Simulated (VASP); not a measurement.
A run of VASP 6.6.1:

File POSCAR:

```
C
1.0
   -1.2242827824      1.2242758109      1.7313084300
    1.2242758109     -1.2242827824      1.7313084300
    1.2242818965      1.2242818965     -1.7313211982
C
2
Direct
    0.9999990826      0.0000009174      0.0000000000
    0.7500009174      0.2499990826      0.5000000000
```

INCAR.step1

```
SYSTEM = C
PREC = Accurate
ENCUT = 520
ISMEAR = -1
SIGMA = 0.1
LREAL = .FALSE.
LASPH = .TRUE.
NELM = 60
NBANDS = 11
GGA = PE
ALGO = Normal
EDIFF = 1E-4
LWAVE = .TRUE.
LCHARG = .FALSE.
```

The input INCAR.step2:

```
SYSTEM = C
PREC = Accurate
ENCUT = 520
EDIFF = 1E-6
ISMEAR = -1
SIGMA = 0.1
LREAL = .FALSE.
LASPH = .TRUE.
NELM = 60
ALGO = Normal
ISIF = 2
LWAVE = .FALSE.
LCHARG = .FALSE.
METAGGA = R2SCAN
LMIXTAU = .TRUE.
NBANDS = 11
ISTART = 1
```

KPOINTS

```
Automatic mesh
0
G
  17 17 20
  0 0 0
```

Potentials or basis: VASP PAW PBE potentials, release 64 (C).

Launch:

```sh
$ cat potpaw_PBE.64/C/POTCAR > POTCAR
$ cp INCAR.step1 INCAR
$ mpirun -np 1 vasp_std > vasp.out
$ cp INCAR.step2 INCAR
$ mpirun -np 1 vasp_std > vasp.out
```

Hardware: 1 thread of Intel(R) Xeon(R) Platinum 8259CL CPU @ 2.50GHz (Skylake/Cascade Lake), with other jobs on the host.

Question: How long does it take, and how much memory?

Answer: Run time: 11 min on 1 thread of Intel(R) Xeon(R) Platinum 8259CL CPU @ 2.50GHz (Skylake/Cascade Lake) (shared host), peak memory 0.24 GiB. Counts: k points 1539.
